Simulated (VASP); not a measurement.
Set up this calculation in VASP 6.6.1, as the native input.

| Item | Value |
| --- | --- |
| Task | single point |
| Functional | PBEsol |
| Potentials or basis | VASP PAW PBE potentials, release 64 (Cd, Te, Mg) |
| Cutoff | 520 eV |
| k mesh | 6 × 4 × 6 |
| Occupations | fermi-dirac, width 0.05 eV |
| Spin | no spin polarisation |
| Dipole correction | no |
| Further INCAR settings | ALGO = Normal; EDIFF = 1e-06; NBANDS = 21 |

The structure of MgCdTe2 lies in POSCAR:

```
MgCdTe2
1.0
    3.2446380000     -3.2446380000      0.0000000000
    0.0000000000      0.0000000000      6.4892770000
   -3.2221897172     -3.2221897172      0.0000000000
Cd Te Mg
1 2 1
Direct
    0.0000000000      0.9992220000      0.0016890000
    0.0000000000      0.2539260000      0.5017100000
    0.5000000000      0.7474390000      0.0017190000
    0.5000000000      0.4994130000      0.5017340000
```

These files were run (other wordings do the same):

INCAR

```
SYSTEM = MgCdTe2
PREC = Accurate ; ENCUT = 520
EDIFF = 1E-6 ; ISMEAR = -1
SIGMA = 0.05 ; LREAL = .False.
LASPH = .True. ; NELM = 120
ALGO = Normal ; ISIF = 2
LWAVE = .False. ; LCHARG = .False.
GGA = PS ; NBANDS = 21
GGA_COMPAT = .False.
```

KPOINTS

```
Automatic mesh
0
Gamma
  6 4 6
  0 0 0
```

Potentials or basis: VASP PAW PBE potentials, release 64 (Cd, Te, Mg).

Run with:

```console
$ cat potpaw_PBE.64/Cd/POTCAR potpaw_PBE.64/Te/POTCAR potpaw_PBE.64/Mg/POTCAR > POTCAR
$ mpirun -np 1 vasp_std > vasp.out
```

It gave:

| Item | Value |
| --- | --- |
| Pressure | -0.1 GPa |
| Largest force | 0.020 eV/Å |
| Band gap on the k mesh | 1.38 eV |

Caveat: the PAW data sets were made with another functional, which shifts forces and pressure a little; spin-orbit coupling is left out, which moves the levels of the heavy elements.

Wall time 2.3 min on 1 thread of Intel(R) Xeon(R) Platinum 8175M CPU @ 2.50GHz (Skylake/Cascade Lake), on a shared host, peak memory 0.35 GiB.
